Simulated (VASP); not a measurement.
BaTiO3:

```
Ba Ti O
1.0
     2.86307    1.65299    2.35630
    -2.86307    1.65299    2.35630
     0.00000   -3.30599    2.35630
Ba Ti O
1 1 3
Direct
  0.00495 0.00495 0.00495
  0.51919 0.51919 0.51919
  0.48839 0.48839 0.97777
  0.48839 0.97777 0.48839
  0.97777 0.48839 0.48839
```

Base run:

* Program: VASP 6.6.1
* Functional: r2SCAN
* Potentials or basis: VASP PAW PBE potentials, release 64 (Ba_sv, Ti_sv, O)
* Cutoff: 520 eV
* k mesh: 6 × 6 × 6
* Occupations: gaussian, width 0.02 eV
* Spin: collinear spin
* Starting moments: [0.0, 1.0, 0.0, 0.0, 0.0] μB

Its results: band gap on the k mesh 2.97 eV (least direct gap 3.52 eV); pressure -1.4 GPa; net moment 0.00 μB per cell; largest force 0.127 eV/Å.

Task: The run is repeated on the same cell with these changes: functional from r2SCAN to PBE; hubbard terms from none to Ti d U = 4.0 eV. What comes out?

Result: Band gap on the k mesh 2.98 eV (least direct gap 3.52 eV); pressure 4.9 GPa; net moment 0.00 μB per cell; largest force 1.233 eV/Å.

Several settings changed at once.

Caveats: spin-orbit coupling is left out, which moves the levels of the heavy elements; the PAW data sets were made with another functional, which shifts forces and pressure a little (at least some runs); the cell stands under pressure (at least some runs); forces of over 1 eV/Å act on the atoms, so gaps and moduli don't describe the material at rest (at least some runs).

A k mesh can miss the band edges.

Wall times with 5 atoms in the input: PBE+U single point, 56 s; r2SCAN single point, 3.3 min. They ran on one MPI rank of Intel Xeon 6975P-C (Granite Rapids). Launch command: `mpirun -np 1 vasp_std > vasp.out`. Each time covers all that its run computed. The hosts were shared with other jobs, which can slow a run.
